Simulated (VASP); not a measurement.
# WSe2 in VASP: single point with LDA

Aim: the single point of WSe2 with LDA.

All numbers are computed with VASP 6.6.1; they aren't measurements. Logs are shortened: lines on timing, memory, paths and dates and some standing lists are left out, and cuts for length are marked.

### Step 1. The cell of the first run

The cell holds a sheet with vacuum, 3 atoms: a = 3.247 Å, b = 3.247 Å, c = 30.520 Å, α = 90.00°, β = 90.00°, γ = 120.00°.

### Step 2. Single point, LDA

The input, INCAR:

```
  ALGO = Normal
  DIPOL = 0.5 0.5 0.284
  EDIFF = 1E-6
  ENCUT = 400
  GGA_COMPAT = False
  IDIPOL = 3
  ISIF = 2
  ISMEAR = 0
  LASPH = True
  LCHARG = True
  LDIPOL = True
  LELF = True
  LREAL = False
  LVACPOTAV = True
  LVHAR = True
  LWAVE = False
  NBANDS = 20
  NELM = 120
  NELMDL = -8
  PREC = Accurate
  SIGMA = 0.03
```

The input, KPOINTS:

```
k-points
0
Gamma
  12 12 1
```

The input, POSCAR:

```
WSe2
1.0
    3.2472422468      0.0000000000      0.0000000000
   -1.6236211234      2.8121942780      0.0000000000
    0.0000000000      0.0000000000     30.5199999966
Se W
2 1
Direct
    0.6666666667      0.3333333333      0.2298528270
    0.6666666667      0.3333333333      0.3389545125
    0.3333333333      0.6666666667      0.2844036698
```

Potentials or basis: VASP PAW LDA potentials, release 64 (Se, W_sv).

Run with:

```bash
> cat potpaw_LDA.64/Se/POTCAR potpaw_LDA.64/W_sv/POTCAR > POTCAR
> mpirun -np 1 vasp_std > vasp.out
```

OUTCAR:

```text
EDIFF = 1E-6
   ENCUT = 400
   ISIF = 2
   ISMEAR = 0
   LASPH = True
   LREAL = False
   NELM = 120
   NELMDL = -8
   PREC = Accurate

 ion  position               nearest neighbor table
   1  0.667  0.333  0.230-   3 2.51   3 2.51   3 2.51
   2  0.667  0.333  0.339-   3 2.51   3 2.51   3 2.51
   3  0.333  0.667  0.284-   2 2.51   2 2.51   2 2.51   1 2.51   1 2.51   1 2.51

  LATTYP: Found a hexagonal cell.
 ALAT       =     3.2472422468
 C/A-ratio  =     9.3987444351

  Lattice vectors:

 A1 = (   3.2472422468,   0.0000000000,   0.0000000000)
 A2 = (  -1.6236211234,   2.8121942780,   0.0000000000)
 A3 = (   0.0000000000,   0.0000000000,  30.5199999966)

Analysis of symmetry for initial positions (statically):
=====================================================================
 Subroutine PRICEL returns:
 Original cell was already a primitive cell.

 Routine SETGRP: Setting up the symmetry group for a
 hexagonal supercell.

 Subroutine GETGRP returns: Found 12 space group operations
 (whereof  6 operations were pure point group operations)
 out of a pool of 24 trial point group operations.

The static configuration has the point symmetry C_3v.
 The point group associated with its full space group is D_3h.

Analysis of symmetry for dynamics (positions and initial velocities):
=====================================================================
 Subroutine PRICEL returns:
 Original cell was already a primitive cell.

 Routine SETGRP: Setting up the symmetry group for a
 hexagonal supercell.

 Subroutine GETGRP returns: Found 12 space group operations
 (whereof  6 operations were pure point group operations)
 out of a pool of 24 trial point group operations.

The dynamic configuration has the point symmetry C_3v.
 The point group associated with its full space group is D_3h.

 Subroutine INISYM returns: Found 12 space group operations
 (whereof  6 operations are pure point group operations),
 and found     1 'primitive' translations

----------------------------------------------------------------------------------------

                                     Primitive cell

  volume of cell :     278.7049

  direct lattice vectors                    reciprocal lattice vectors
     3.247242247  0.000000000  0.000000000     0.307953618  0.177797105  0.000000000
    -1.623621123  2.812194278  0.000000000     0.000000000  0.355594209  0.000000000
     0.000000000  0.000000000 30.519999997     0.000000000  0.000000000  0.032765400

  length of vectors
     3.247242247  3.247242247 30.519999997     0.355594209  0.355594209  0.032765400

  position of ions in fractional coordinates (direct lattice)
     0.666666667  0.333333333  0.229852827
     0.666666667  0.333333333  0.338954513
     0.333333333  0.666666667  0.284403670

  ion indices of the primitive-cell ions
   primitive index   ion index
                 1           1
                 2           2
                 3           3

----------------------------------------------------------------------------------------

 KPOINTS: k-points

Automatic generation of k-mesh.
 Grid dimensions read from file:
 generate k-points for:   12   12    1

 Generating k-lattice:

  Cartesian coordinates                     Fractional coordinates (reciprocal lattice)
     0.025662802  0.014816425  0.000000000     0.083333333 -0.000000000  0.000000000
     0.000000000  0.029632851  0.000000000     0.000000000  0.083333333  0.000000000
     0.000000000  0.000000000  0.032765400     0.000000000  0.000000000  1.000000000

  Length of vectors
     0.029632851  0.029632851  0.032765400

  Shift w.r.t. Gamma in fractional coordinates (k-lattice)
     0.000000000  0.000000000  0.000000000

 Subroutine IBZKPT returns following result:
 ===========================================

 Found     19 irreducible k-points:

 Following reciprocal coordinates:
            Coordinates               Weight
  0.000000  0.000000  0.000000      1.000000
  0.083333  0.000000  0.000000      6.000000
  0.166667  0.000000  0.000000      6.000000
  0.250000  0.000000  0.000000      6.000000
  0.333333  0.000000  0.000000      6.000000
  0.416667  0.000000  0.000000      6.000000
[... 11 lines left out ...]
  0.333333  0.250000  0.000000     12.000000
  0.333333  0.333333  0.000000      2.000000
   k-points           NKPTS =     19   k-points in BZ     NKDIM =     19   number of bands    NBANDS=     20
   number of dos      NEDOS =    301   number of ions     NIONS =      3
   total plane-waves  NPLWV = 115200
   dimension x,y,z NGX =    24 NGY =   24 NGZ =  200
   dimension x,y,z NGXF=    48 NGYF=   48 NGZF=  400
   ions per type =               2   1
   NGX,Y,Z   is equivalent  to a cutoff of  12.29, 12.29, 10.89 a.u.
   NGXF,Y,Z  is equivalent  to a cutoff of  24.57, 24.57, 21.79 a.u.
 SYSTEM =  unknown system
   PREC   = accura    normal or accurate (medium, high low for compatibility)
   ISTART =      0    job   : 0-new  1-cont  2-samecut
   ICHARG =      2    charge: 1-file 2-atom 10-const
   ISPIN  =      1    spin polarized calculation?
   LNONCOLLINEAR =      F non collinear calculations
   LSORBIT =      F    spin-orbit coupling
   LASPH  =      T    aspherical Exc in radial PAW
   ENCUT  =  400.0 eV  29.40 Ry    5.42 a.u.   5.30  5.30 49.77*2*pi/ulx,y,z
   NELM   =    120;   NELMIN=  2; NELMDL= -8     # of ELM steps
   EDIFF  = 0.1E-05   stopping-criterion for ELM
   LREAL  =      F    real-space projection
   EDIFFG = 0.1E-04   stopping-criterion for IOM
   NSW    =      0    number of steps for IOM
   IBRION =     -1    ionic relax: 0-MD 1-quasi-New 2-CG
   NFREE  =      0    steps in history (QN), initial steepest desc. (CG)
   ISIF   =      2    stress and relaxation
   ISYM   =      2    0-nonsym 1-usesym 2-fastsym
   POTIM  = 0.5000    time-step for ionic-motion
   TEBEG  =    0.0;   TEEND  =   0.0 temperature during run
   PSTRESS=    0.0 pullay stress
   NELECT =      26.0000    total number of electrons
   NUPDOWN=      -1.0000    fix difference up-down
   EMIN   =  10.00;   EMAX   =-10.00  energy-range for DOS
   EFERMI =   0.00;   METHOD = LEGACY
   ISMEAR =     0;   SIGMA  =   0.03  broadening in eV -4-tet -1-fermi 0-gaus
   EFERMI_NEDOS =   21; number of points for ismear=-14 and -15
   IALGO  =     38    algorithm
   IMIX   =      4    mixing-type and parameters
     AMIX     =   0.40;   BMIX     =  1.00
     AMIX_MAG =   1.60;   BMIX_MAG =  1.00
  volume/ion in A,a.u.               =      92.90       626.93
  Fermi-wavevector in a.u.,A,eV,Ry     =   0.742479  1.403083  7.500562  0.551276
  Thomas-Fermi vector in A             =   1.837368
   LORBIT       =      0    0 simple, 1 ext, 2 COOP (PROOUT), +10 PAW based schemes
   GGA     = CA    functional components
   LHFCALC =     F    Hartree Fock is set to
   AEXX    =    0.0000 exact exchange contribution
   IVDW    =     0    specifies the selected vdW correction
   LEPSILON=     F    determine dielectric tensor
   LRPA    =     F    only Hartree local field effects (RPA)
 non-spin polarized calculation
 Gauss-broadening in eV      SIGMA  =   0.03
  energy-cutoff  :      400.00
  volume of cell :      278.70
 maximum number of plane-waves:      5096
 NGX is ok and might be reduce to    24

 dipolmoment           0.000000      0.000000     -0.000002 electrons x Angstroem

 number of electron      26.0000000 magnetization

 dipolmoment           0.000000      0.000000      0.000006 electrons x Angstroem

 Free energy of the ion-electron system (eV)
  ---------------------------------------------------
  ext. energy  EPLUGINS =         0.00000000
  ---------------------------------------------------
  free energy    TOTEN  =       -24.12361455 eV

  energy without entropy =      -24.12361455  energy(sigma->0) =      -24.12361455

 E-fermi :  -2.6936     XC(G=0):  -2.7301

 val. band max:       -2.9152273246   @ k =   0.3333   0.3333   0.0000
 cond. band min:      -1.2179647505   @ k =   0.1667   0.1667   0.0000
 fundamental gap:      1.6972625741
 Fermi energy:        -2.6936347624

 k-point     1 :       0.0000    0.0000    0.0000
  band No.  band energies     occupation
      1     -76.3926      2.00000
      2     -40.9432      2.00000
      3     -40.7645      2.00000
      4     -40.7645      2.00000
      5     -17.8888      2.00000
      6     -16.5537      2.00000
[... 12 lines left out ...]
     19       2.0582      0.00000
     20       2.4573      0.00000

 k-point     2 :       0.0833    0.0000    0.0000
  band No.  band energies     occupation
      1     -76.3917      2.00000
      2     -40.9396      2.00000
      3     -40.7834      2.00000
      4     -40.7689      2.00000
      5     -17.7773      2.00000
      6     -16.4990      2.00000
[... 12 lines left out ...]
     19       2.2014      0.00000
     20       2.6217      0.00000

 k-point     3 :       0.1667    0.0000    0.0000
  band No.  band energies     occupation
      1     -76.3893      2.00000
      2     -40.9296      2.00000
      3     -40.8347      2.00000
      4     -40.7809      2.00000
      5     -17.4574      2.00000
      6     -16.3424      2.00000
[... 12 lines left out ...]
     19       2.6028      0.00000
     20       3.0311      0.00000

 k-point     4 :       0.2500    0.0000    0.0000
  band No.  band energies     occupation
      1     -76.3861      2.00000
      2     -40.9159      2.00000
      3     -40.9040      2.00000
      4     -40.7972      2.00000
      5     -16.9750      2.00000
      6     -16.1087      2.00000
[... 314 lines left out ...]
 k-point    18 :       0.3333    0.2500    0.0000
  band No.  band energies     occupation
      1     -76.3783      2.00000
      2     -40.9927      2.00000
      3     -40.9094      2.00000
      4     -40.8834      2.00000
      5     -15.5077      2.00000
      6     -15.4041      2.00000
[... 12 lines left out ...]
     19       4.3698      0.00000
     20       5.5573      0.00000

 k-point    19 :       0.3333    0.3333    0.0000
  band No.  band energies     occupation
      1     -76.3779      2.00000
      2     -40.9713      2.00000
      3     -40.9424      2.00000
      4     -40.8815      2.00000
      5     -15.4101      2.00000
      6     -15.3528      2.00000
[... 12 lines left out ...]
     19       3.7271      0.00000
     20       5.7766      0.00000

------------------------ aborting loop because EDIFF is reached ----------------------------------------

  FORCE on cell =-STRESS in cart. coord.  units (eV):
  Direction    XX          YY          ZZ          XY          YZ          ZX
  --------------------------------------------------------------------------------------
  -------------------------------------------------------------------------------------
  Total        0.2470084      0.2470084      0.3236517      0.0000000     -0.0000000     -0.0000000
  in kB        1.4199653      1.4199653      1.8605609      0.0000000     -0.0000000     -0.0000000
  external PRESSURE =       1.5668305 kB  Pullay stress =       0.0000000 kB

 VOLUME and BASIS-vectors are now :
 -----------------------------------------------------------------------------
  energy-cutoff  :      400.00
  volume of cell :      278.70
      direct lattice vectors                 reciprocal lattice vectors
     3.247242247  0.000000000  0.000000000     0.307953618  0.177797105  0.000000000
    -1.623621123  2.812194278  0.000000000     0.000000000  0.355594209  0.000000000
     0.000000000  0.000000000 30.519999997     0.000000000  0.000000000  0.032765400

 POSITION                                       TOTAL-FORCE (eV/Angst)
 -----------------------------------------------------------------------------------
      1.62362      0.93740      7.01511        -0.000000      0.000000     -0.104798
      1.62362      0.93740     10.34489        -0.000000      0.000000      0.104798
     -0.00000      1.87480      8.68000         0.000000     -0.000000     -0.000000
 -----------------------------------------------------------------------------------
    total drift:                               -0.000000      0.000000      0.000252

  FREE ENERGIE OF THE ION-ELECTRON SYSTEM (eV)
  ---------------------------------------------------
  free  energy   TOTEN  =       -24.1236145482 eV

  energy  without entropy=      -24.1236145482  energy(sigma->0) =      -24.12361455

 vacuum level on the upper side and lower side of the slab         2.463         2.463
```

It took 1.7 min on 1 thread of Intel Xeon 8481C, shared host; peak memory 0.29 GiB.

Results:

- Free energy: -24.1236 eV
- Largest force: 0.105 eV/Å
- Band gap on the k mesh: 1.70 eV (least direct gap 1.75 eV)

Forces on the atoms (eV/Å):
```
Se   0.000  0.000 -0.105
Se   0.000  0.000  0.105
W    0.000  0.000  0.000
```

Levels at points of the mesh, in eV from the valence-band top:
```
           k point  band 11  band 12  band 13  band 14  band 15  band 16
(0.00, 0.00, 0.00)    -1.16    -1.16    -0.44     3.15     3.15     3.36
(0.50, 0.00, 0.00)    -2.17    -0.99    -0.78     2.59     2.91     3.81
```

Caveat: spin-orbit coupling is left out, which moves the levels of the heavy elements.
